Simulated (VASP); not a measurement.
Here is a VASP 6.6.1 calculation.

INCAR

```
SYSTEM = FeBiO3
  ALGO = Normal
  EDIFF = 1E-6
  ENCUT = 700
  GGA = PE
  GGA_COMPAT = .FALSE.
  ISIF = 2
  ISMEAR = 0
  ISPIN = 2
  LASPH = .TRUE.
  LCHARG = .FALSE.
  LDAU = .TRUE.
  LDAUJ = 0 0 0
  LDAUL = 2 -1 -1
  LDAUPRINT = 1
  LDAUTYPE = 2
  LDAUU = 4 0 0
  LMAXMIX = 4
  LORBIT = 11
  LREAL = .FALSE.
  LWAVE = .FALSE.
  MAGMOM = 4.2 -4.2 0 0 0 0 0 0 0 0
  NBANDS = 64
  NELM = 200
  PREC = Accurate
  SIGMA = 0.05
```

The input KPOINTS:

```
k-points
0
G
  4 4 4
  0 0 0
```

POSCAR

```
FeBiO3
1.0
    2.8188698751      1.6274752813      4.7095957644
   -2.8188698751      1.6274752813      4.7095957644
    0.0000000000     -3.2549505623      4.7095957645
Fe Bi O
2 2 6
Direct
    0.2221369223      0.2221369223      0.2221369223
    0.7221369188      0.7221369188      0.7221369188
    0.0017630073      0.0017630073      0.0017630073
    0.5017630353      0.5017630353      0.5017630353
    0.3899566306      0.5345630244      0.9356805258
    0.9356805258      0.3899566306      0.5345630244
    0.5345630244      0.9356805258      0.3899566306
    0.4356806215      0.0345628851      0.8899564291
    0.0345628851      0.8899564291      0.4356806215
    0.8899564291      0.4356806215      0.0345628851
```

Potentials or basis: VASP PAW PBE potentials, release 64 (Fe_sv, Bi_d, O).

Run with:

```sh
$ cat potpaw_PBE.64/Fe_sv/POTCAR potpaw_PBE.64/Bi_d/POTCAR potpaw_PBE.64/O/POTCAR > POTCAR
$ mpirun -np 1 vasp_std > vasp.out
```

Estimate the largest force.

0.055 eV/Å.

Estimate the pressure.

-0.8 GPa.

Stress tensor (GPa, compression positive):
```
-0.87  0.00  0.00
 0.00 -0.87  0.00
 0.00  0.00 -0.78
```

 The state reached can hang on the start; a lower one may exist.

Cost: the PBE+U single point behind this (10 atoms in its input) needed 7.9 min (wall time) on one MPI rank of Intel Xeon Platinum 8259CL (Skylake/Cascade Lake). The host was shared with other jobs, which can slow a run.
